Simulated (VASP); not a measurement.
## O: single point with LDA

Crystal: O.

```xyz
3
Lattice="4.1138 0.0000 0.0000 0.0000 4.1138 0.0000 0.0000 0.0000 4.1138" Properties=species:S:1:pos:R:3 pbc="T T T"
O     2.0569    0.0000    0.0000
O     0.0000    2.0569    0.0000
O     0.0000    0.0000    2.0569
```

```
Program                : VASP 6.6.1
Task                   : single point
Functional             : LDA
Potentials or basis    : VASP PAW LDA potentials, release 64 (O)
Cutoff                 : 600 eV
k mesh                 : 4 × 4 × 4
Occupations            : fermi-dirac, width 0.1 eV
Spin                   : no spin polarisation
Dipole correction      : no
Further INCAR settings : ALGO = Normal; EDIFF = 1e-06; NBANDS = 16
```

| Quantity | Value |
| --- | --- |
| Pressure | -13.8 GPa |
| Band gap on the k mesh | zero (band 9 reaches -5.78 eV, above the bottom of band 10 at -6.41 eV) |

Levels at points of the mesh, in eV from the Fermi level:
```csv
k point,band 7,band 8,band 9,band 10,band 11,band 12
"(0.00, 0.00, 0.00)",-0.08,-0.08,-0.08,0.37,0.37,0.37
"(0.50, 0.00, 0.00)",-0.59,-0.34,-0.34,-0.21,0.24,0.24
"(0.50, 0.50, 0.00)",-0.46,-0.46,-0.32,-0.32,0.30,0.44
"(0.50, 0.50, 0.50)",-1.27,0.31,0.31,0.45,0.45,0.45
```

It took 12 s on 1 thread of Intel Xeon 8259CL, on a shared host, peak memory 0.16 GiB.

Caveat: the k points lie up to 0.38 Å⁻¹ apart.
